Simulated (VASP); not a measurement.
Here is a VASP 6.6.1 calculation.

The input POSCAR:

```
GaN
1.0
   -3.1799996605      0.0000000000      0.0000000000
   -1.5899998302     -2.7539604900      0.0000000000
   -0.7951589151     -0.4590852137     10.3320000000
Ga N
4 4
Direct
    0.1822614583      0.1822614583      0.9062500000
    0.2656114583      0.2656114583      0.4062500000
    0.6406197917      0.6406197917      0.1562500000
    0.5572697917      0.5572697917      0.6562500000
    0.3177052083      0.3177052083      0.0937500000
    0.2343552083      0.2343552083      0.5937500000
    0.6093635417      0.6093635417      0.3437500000
    0.5260135417      0.5260135417      0.8437500000
```

File INCAR.step1:

```
SYSTEM = GaN
PREC     = Accurate       ! precision mode
ENCUT    = 520            ! plane-wave cutoff, eV
ISMEAR   = 0              ! smearing method
SIGMA    = 0.05           ! smearing width, eV
LREAL    = .FALSE.        ! projectors in reciprocal space
LASPH    = .TRUE.         ! aspherical terms in the spheres
NELM     = 60             ! most SCF steps
NBANDS   = 46             ! bands
GGA      = PE             ! functional
ALGO     = Normal         ! electronic algorithm
EDIFF    = 1E-4           ! SCF threshold, eV
LWAVE    = .TRUE.         ! write WAVECAR
LCHARG   = .FALSE.        ! write CHGCAR
```

INCAR.step2

```
SYSTEM = GaN
PREC     = Accurate       ! precision mode
ENCUT    = 520            ! plane-wave cutoff, eV
EDIFF    = 1E-6           ! SCF threshold, eV
ISMEAR   = 0              ! smearing method
SIGMA    = 0.05           ! smearing width, eV
LREAL    = .FALSE.        ! projectors in reciprocal space
LASPH    = .TRUE.         ! aspherical terms in the spheres
NELM     = 60             ! most SCF steps
ALGO     = Normal         ! electronic algorithm
ISIF     = 2              ! what is computed and relaxed
LWAVE    = .FALSE.        ! write WAVECAR
LCHARG   = .TRUE.         ! write CHGCAR
METAGGA  = R2SCAN         ! meta-GGA
LMIXTAU  = .TRUE.       
LELF     = .TRUE.         ! ELF
LVHAR    = .TRUE.       
NBANDS   = 46             ! bands
ISTART   = 1
```

File KPOINTS:

```
regular mesh
0
G
  10 10 3
  0 0 0
```

Potentials or basis: VASP PAW PBE potentials, release 64 (Ga_d, N).

The run is started by

```console
$ cat potpaw_PBE.64/Ga_d/POTCAR potpaw_PBE.64/N/POTCAR > POTCAR
$ cp INCAR.step1 INCAR
$ mpirun -np 1 vasp_std > vasp.out
$ cp INCAR.step2 INCAR
$ mpirun -np 1 vasp_std > vasp.out
```

Problem. Predict the pressure.

Solution. 1.2 GPa.

Problem. Estimate the band gap on the k mesh.

Solution. 1.76 eV, direct.

Problem. Estimate the largest force.

Solution. 1.728 eV/Å.

Stress tensor (GPa, compression positive):
```
-0.96 -0.72  6.44
-0.72 -0.12  3.72
 6.44  3.72  4.59
```

Caveat: the PAW data sets were made with another functional, which shifts forces and pressure a little. r2SCAN opens gaps a little over a GGA but as a rule still falls short of measured ones.

Time and hardware: the r2SCAN single point behind this (8 atoms in its input) needed 12 min of wall time on one MPI rank of Intel Xeon Platinum 8488C (Sapphire Rapids). The host was shared with other jobs.
